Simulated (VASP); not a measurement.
# NiSeO in VASP: a series of runs

Aim: see how the results for NiSeO move with the level of theory and the settings. Levels: PBE, r2SCAN. Tasks: single point.

Program: VASP 6.6.1. These are calculated values, not measurements. Logs are shortened: lines on timing, memory, paths and dates and some standing lists are left out, and cuts for length are marked.

## 1. The cell of the first run

The cell holds a slab with vacuum, 3 atoms: a = 3.172 Å, b = 3.172 Å, c = 28.918 Å, α = 90.00°, β = 90.00°, γ = 120.00°.

## 2. Single point, PBE

INCAR reads:

```
ALGO = Normal
DIPOL = 0.5 0.5 0.311
EDIFF = 1E-6
ENCUT = 520
GGA = PE
IDIPOL = 3
ISIF = 2
ISMEAR = -1
LASPH = T
LCHARG = F
LDIPOL = T
LREAL = F
LWAVE = F
NBANDS = 18
NELM = 60
PREC = Accurate
SIGMA = 0.02
```

KPOINTS reads:

```
k-points
0
Gamma
  12 12 1
```

POSCAR reads:

```
NiSeO
1.0
    3.1717049975      0.0000000000      0.0000000000
   -1.5858524987      2.7467771011      0.0000000000
    0.0000000000      0.0000000000     28.9177926664
Ni O Se
1 1 1
Direct
    0.0000000000      0.0000000000      0.3175771191
    0.3333333333      0.6666666667      0.3467522287
    0.6666666667      0.3333333333      0.2693518744
```

Potentials or basis: VASP PAW PBE potentials, release 64 (Ni, O, Se).

On the command line:

```sh
> cat potpaw_PBE.64/Ni/POTCAR potpaw_PBE.64/O/POTCAR potpaw_PBE.64/Se/POTCAR > POTCAR
> mpirun -np 1 vasp_std > vasp.out
```

OUTCAR:

```text
EDIFF = 1E-6
   ENCUT = 520
   GGA = PE
   ISIF = 2
   ISMEAR = -1
   LASPH = T
   LREAL = F
   NELM = 60
   PREC = Accurate

 ion  position               nearest neighbor table
   1  0.000  0.000  0.318-   2 2.02   2 2.02   2 2.02   3 2.30   3 2.30   3 2.30
   2  0.333  0.667  0.347-   1 2.02   1 2.02   1 2.02
   3  0.667  0.333  0.269-   1 2.30   1 2.30   1 2.30

  LATTYP: Found a hexagonal cell.
 ALAT       =     3.1717049975
 C/A-ratio  =     9.1174282253

  Lattice vectors:

 A1 = (   3.1717049975,   0.0000000000,   0.0000000000)
 A2 = (  -1.5858524987,   2.7467771011,   0.0000000000)
 A3 = (   0.0000000000,   0.0000000000,  28.9177926664)

Analysis of symmetry for initial positions (statically):
=====================================================================
 Subroutine PRICEL returns:
 Original cell was already a primitive cell.

 Routine SETGRP: Setting up the symmetry group for a
 hexagonal supercell.

 Subroutine GETGRP returns: Found  6 space group operations
 (whereof  6 operations were pure point group operations)
 out of a pool of 24 trial point group operations.

The static configuration has the point symmetry C_3v.

Analysis of symmetry for dynamics (positions and initial velocities):
=====================================================================
 Subroutine PRICEL returns:
 Original cell was already a primitive cell.

 Routine SETGRP: Setting up the symmetry group for a
 hexagonal supercell.

 Subroutine GETGRP returns: Found  6 space group operations
 (whereof  6 operations were pure point group operations)
 out of a pool of 24 trial point group operations.

The dynamic configuration has the point symmetry C_3v.

 Subroutine INISYM returns: Found  6 space group operations
 (whereof  6 operations are pure point group operations),
 and found     1 'primitive' translations

----------------------------------------------------------------------------------------

                                     Primitive cell

  volume of cell :     251.9308

  direct lattice vectors                    reciprocal lattice vectors
     3.171704998  0.000000000  0.000000000     0.315287834  0.182031516  0.000000000
    -1.585852499  2.746777101  0.000000000     0.000000000  0.364063032  0.000000000
     0.000000000  0.000000000 28.917792666     0.000000000  0.000000000  0.034580786

  length of vectors
     3.171704998  3.171704997 28.917792666     0.364063032  0.364063032  0.034580786

  position of ions in fractional coordinates (direct lattice)
     0.000000000  0.000000000  0.317577119
     0.333333333  0.666666667  0.346752229
     0.666666667  0.333333333  0.269351874

  ion indices of the primitive-cell ions
   primitive index   ion index
                 1           1
                 2           2
                 3           3

----------------------------------------------------------------------------------------

 KPOINTS: k-points

Automatic generation of k-mesh.
 Grid dimensions read from file:
 generate k-points for:   12   12    1

 Generating k-lattice:

  Cartesian coordinates                     Fractional coordinates (reciprocal lattice)
     0.026273986  0.015169293  0.000000000     0.083333333 -0.000000000  0.000000000
     0.000000000  0.030338586  0.000000000     0.000000000  0.083333333  0.000000000
     0.000000000  0.000000000  0.034580786     0.000000000  0.000000000  1.000000000

  Length of vectors
     0.030338586  0.030338586  0.034580786

  Shift w.r.t. Gamma in fractional coordinates (k-lattice)
     0.000000000  0.000000000  0.000000000

 Subroutine IBZKPT returns following result:
 ===========================================

 Found     19 irreducible k-points:

 Following reciprocal coordinates:
            Coordinates               Weight
  0.000000  0.000000  0.000000      1.000000
  0.083333 -0.000000  0.000000      6.000000
  0.166667  0.000000  0.000000      6.000000
  0.250000 -0.000000  0.000000      6.000000
  0.333333  0.000000  0.000000      6.000000
  0.416667  0.000000  0.000000      6.000000
[... 11 lines left out ...]
  0.333333  0.250000  0.000000     12.000000
  0.333333  0.333333  0.000000      2.000000
   k-points           NKPTS =     19   k-points in BZ     NKDIM =     19   number of bands    NBANDS=     18
   number of dos      NEDOS =    301   number of ions     NIONS =      3
   total plane-waves  NPLWV = 124416
   dimension x,y,z NGX =    24 NGY =   24 NGZ =  216
   dimension x,y,z NGXF=    48 NGYF=   48 NGZF=  432
   ions per type =               1   1   1
   NGX,Y,Z   is equivalent  to a cutoff of  12.58, 12.58, 12.42 a.u.
   NGXF,Y,Z  is equivalent  to a cutoff of  25.16, 25.16, 24.84 a.u.
 SYSTEM =  unknown system
   PREC   = accura    normal or accurate (medium, high low for compatibility)
   ISTART =      0    job   : 0-new  1-cont  2-samecut
   ICHARG =      2    charge: 1-file 2-atom 10-const
   ISPIN  =      1    spin polarized calculation?
   LNONCOLLINEAR =      F non collinear calculations
   LSORBIT =      F    spin-orbit coupling
   LASPH  =      T    aspherical Exc in radial PAW
   ENCUT  =  520.0 eV  38.22 Ry    6.18 a.u.   5.90  5.90 53.77*2*pi/ulx,y,z
   NELM   =     60;   NELMIN=  2; NELMDL= -5     # of ELM steps
   EDIFF  = 0.1E-05   stopping-criterion for ELM
   LREAL  =      F    real-space projection
   EDIFFG = 0.1E-04   stopping-criterion for IOM
   NSW    =      0    number of steps for IOM
   IBRION =     -1    ionic relax: 0-MD 1-quasi-New 2-CG
   NFREE  =      0    steps in history (QN), initial steepest desc. (CG)
   ISIF   =      2    stress and relaxation
   ISYM   =      2    0-nonsym 1-usesym 2-fastsym
   POTIM  = 0.5000    time-step for ionic-motion
   TEBEG  =    0.0;   TEEND  =   0.0 temperature during run
   PSTRESS=    0.0 pullay stress
   NELECT =      22.0000    total number of electrons
   NUPDOWN=      -1.0000    fix difference up-down
   EMIN   =  10.00;   EMAX   =-10.00  energy-range for DOS
   EFERMI =   0.00;   METHOD = LEGACY
   ISMEAR =    -1;   SIGMA  =   0.02  broadening in eV -4-tet -1-fermi 0-gaus
   EFERMI_NEDOS =   21; number of points for ismear=-14 and -15
   IALGO  =     38    algorithm
   IMIX   =      4    mixing-type and parameters
     AMIX     =   0.40;   BMIX     =  1.00
     AMIX_MAG =   1.60;   BMIX_MAG =  1.00
  volume/ion in A,a.u.               =      83.98       566.70
  Fermi-wavevector in a.u.,A,eV,Ry     =   0.726310  1.372527  7.177427  0.527526
  Thomas-Fermi vector in A             =   1.817251
   LORBIT       =      0    0 simple, 1 ext, 2 COOP (PROOUT), +10 PAW based schemes
   GGA     = PE    functional components
   LHFCALC =     F    Hartree Fock is set to
   AEXX    =    0.0000 exact exchange contribution
   IVDW    =     0    specifies the selected vdW correction
   LEPSILON=     F    determine dielectric tensor
   LRPA    =     F    only Hartree local field effects (RPA)
 non-spin polarized calculation
  energy-cutoff  :      520.00
  volume of cell :      251.93
 maximum number of plane-waves:      6832
 NGX is ok and might be reduce to    24
   NGX = 11   NGY = 11   NGZ =107

 number of electron      22.0000002 magnetization

 dipolmoment           0.000000      0.000000      0.139492 electrons x Angstroem

 Free energy of the ion-electron system (eV)
  ---------------------------------------------------
  ext. energy  EPLUGINS =         0.00000000
  ---------------------------------------------------
  free energy    TOTEN  =       -14.61099553 eV

  energy without entropy =      -14.60580660  energy(sigma->0) =      -14.60840107

 E-fermi :  -4.4073     XC(G=0):  -2.2178

 val. band max:       -4.4326944927   @ k =   0.1667   0.0833   0.0000
 cond. band min:      -4.3788565306   @ k =   0.3333   0.2500   0.0000
 fundamental gap:      0.0538379622
 Fermi energy:        -4.4072678140

 k-point     1 :       0.0000    0.0000    0.0000
  band No.  band energies     occupation
      1     -21.9966      2.00000
      2     -19.0137      2.00000
      3      -9.4639      2.00000
      4      -8.6826      2.00000
      5      -8.6826      2.00000
      6      -6.5202      2.00000
[... 10 lines left out ...]
     17       2.0258      0.00000
     18       2.8363      0.00000

 k-point     2 :       0.0833   -0.0000    0.0000
  band No.  band energies     occupation
      1     -21.9513      2.00000
      2     -18.9419      2.00000
      3      -9.4634      2.00000
      4      -8.6622      2.00000
      5      -8.6442      2.00000
      6      -6.6205      2.00000
[... 10 lines left out ...]
     17       2.1993      0.00000
     18       2.9639      0.00000

 k-point     3 :       0.1667    0.0000    0.0000
  band No.  band energies     occupation
      1     -21.8280      2.00000
      2     -18.7282      2.00000
      3      -9.4691      2.00000
      4      -8.5875      2.00000
      5      -8.5377      2.00000
      6      -7.0663      2.00000
[... 10 lines left out ...]
     17       2.6774      0.00000
     18       3.3347      0.00000

 k-point     4 :       0.2500   -0.0000    0.0000
  band No.  band energies     occupation
      1     -21.6614      2.00000
      2     -18.3849      2.00000
      3      -9.4838      2.00000
      4      -8.6840      2.00000
      5      -8.3917      2.00000
      6      -7.7425      2.00000
[... 10 lines left out ...]
     17       3.1730      0.00000
     18       3.5312      0.00000

 k-point     5 :       0.3333    0.0000    0.0000
  band No.  band energies     occupation
      1     -21.4981      2.00000
      2     -17.9559      2.00000
      3      -9.8509      2.00000
      4      -9.1482      2.00000
      5      -8.2591      2.00000
      6      -7.7014      2.00000
[... 10 lines left out ...]
     17       3.4636      0.00000
     18       3.7884      0.00000

 k-point     6 :       0.4167    0.0000    0.0000
  band No.  band energies     occupation
      1     -21.3812      2.00000
      2     -17.5567      2.00000
      3     -10.6762      2.00000
      4      -9.0619      2.00000
      5      -8.1884      2.00000
      6      -7.4661      2.00000
[... 10 lines left out ...]
     17       4.1047      0.00000
     18       4.9102      0.00000

 k-point     7 :       0.5000   -0.0000    0.0000
  band No.  band energies     occupation
      1     -21.3391      2.00000
      2     -17.3834      2.00000
      3     -11.0268      2.00000
      4      -8.9700      2.00000
      5      -8.1718      2.00000
      6      -7.3984      2.00000
[... 10 lines left out ...]
     17       5.0907      0.00000
     18       5.5488      0.00000

 k-point     8 :       0.0833    0.0833    0.0000
  band No.  band energies     occupation
      1     -21.8670      2.00000
      2     -18.7989      2.00000
      3      -9.4652      2.00000
      4      -8.6090      2.00000
      5      -8.5751      2.00000
      6      -6.8277      2.00000
[... 10 lines left out ...]
     17       2.5294      0.00000
     18       3.2151      0.00000
[... 124 lines left out ...]
     17       4.1482      0.00000
     18       4.8379      0.00000

 k-point    15 :       0.3333    0.1667    0.0000
  band No.  band energies     occupation
      1     -21.3467      2.00000
      2     -17.4022      2.00000
      3     -10.4264      2.00000
      4      -8.9484      2.00000
      5      -8.4277      2.00000
      6      -8.0135      2.00000
[... 10 lines left out ...]
     17       4.9022      0.00000
     18       5.3142      0.00000

 k-point    16 :       0.4167    0.1667    0.0000
  band No.  band energies     occupation
      1     -21.3118      2.00000
      2     -17.2431      2.00000
      3     -10.7265      2.00000
      4      -8.8625      2.00000
      5      -8.4407      2.00000
      6      -7.9444      2.00000
[... 10 lines left out ...]
     17       5.5212      0.00000
     18       5.7996      0.00000

 k-point    17 :       0.2500    0.2500    0.0000
  band No.  band energies     occupation
      1     -21.3492      2.00000
      2     -17.4084      2.00000
      3     -10.0716      2.00000
      4      -9.0368      2.00000
      5      -8.6712      2.00000
      6      -8.1595      2.00000
[... 10 lines left out ...]
     17       4.8918      0.00000
     18       5.2106      0.00000

 k-point    18 :       0.3333    0.2500    0.0000
  band No.  band energies     occupation
      1     -21.2965      2.00000
      2     -17.1587      2.00000
      3     -10.3311      2.00000
      4      -9.2284      2.00000
      5      -8.6877      2.00000
      6      -7.9743      2.00000
[... 10 lines left out ...]
     17       5.7148      0.00000
     18       6.3019      0.00000

 k-point    19 :       0.3333    0.3333    0.0000
  band No.  band energies     occupation
      1     -21.2788      2.00000
      2     -17.0627      2.00000
      3      -9.9601      2.00000
      4      -9.8503      2.00000
      5      -8.6621      2.00000
      6      -7.7038      2.00000
[... 10 lines left out ...]
     17       6.4892      0.00000
     18       6.8859      0.00000

------------------------ aborting loop because EDIFF is reached ----------------------------------------

 vacuum level on the upper side and lower side of the slab       (xc-potential included)         1.415        -1.429

  FORCE on cell =-STRESS in cart. coord.  units (eV):
  Direction    XX          YY          ZZ          XY          YZ          ZX
  --------------------------------------------------------------------------------------
  -------------------------------------------------------------------------------------
  Total        0.1175571      0.1175571      0.0555648      0.0000000      0.0000000     -0.0000000
  in kB        0.7476152      0.7476152      0.3533696      0.0000000      0.0000000     -0.0000000
  external PRESSURE =       0.6162000 kB  Pullay stress =       0.0000000 kB

 VOLUME and BASIS-vectors are now :
 -----------------------------------------------------------------------------
  energy-cutoff  :      520.00
  volume of cell :      251.93
      direct lattice vectors                 reciprocal lattice vectors
     3.171704998  0.000000000  0.000000000     0.315287834  0.182031516  0.000000000
    -1.585852499  2.746777101  0.000000000     0.000000000  0.364063032  0.000000000
     0.000000000  0.000000000 28.917792666     0.000000000  0.000000000  0.034580786

 POSITION                                       TOTAL-FORCE (eV/Angst)
 -----------------------------------------------------------------------------------
      0.00000      0.00000      9.18363        -0.000000      0.000000      0.076123
     -0.00000      1.83118     10.02731        -0.000000      0.000000     -0.014103
      1.58585      0.91559      7.78906         0.000000     -0.000000     -0.062020
 -----------------------------------------------------------------------------------
    total drift:                                0.000000     -0.000000      0.000609

  FREE ENERGIE OF THE ION-ELECTRON SYSTEM (eV)
  ---------------------------------------------------
  free  energy   TOTEN  =       -14.6109955350 eV

  energy  without entropy=      -14.6058066012  energy(sigma->0) =      -14.60840107

 vacuum level on the upper side and lower side of the slab         3.263         0.367
```

It took 2.4 min on 1 thread of Oxide Virtual Turin-like, shared host; peak memory 0.36 GiB.

What came out:

- Free energy: -14.6110 eV
- Largest force: 0.076 eV/Å
- Band gap on the k mesh: zero (bands 11 and 12 overlap by 0.09 eV)

Forces in eV/Å, atoms in the order of the input:
```
Ni   0.000  0.000  0.076
O    0.000  0.000 -0.014
Se   0.000  0.000 -0.062
```

Levels at points of the mesh, in eV from the Fermi level:
```csv
k point,band 8,band 9,band 10,band 11,band 12,band 13,band 14,band 15
"(0.00, 0.00, 0.00)",-2.11,-0.33,-0.05,-0.05,2.41,2.41,4.13,5.02
"(0.50, 0.00, 0.00)",-2.34,-1.51,-1.51,-0.86,1.09,1.71,5.58,6.97
```

Caveat: the run has no spin polarisation; semilocal functionals often make such compounds metallic where correlation or magnetic order opens a gap, which also shifts bond lengths. Spin polarisation is off, so any magnetic state and its effect on volume and gap are missing.

[end of part 1 of 2]

The gap in the log of VASP goes by the Fermi energy; the results here count the filled bands.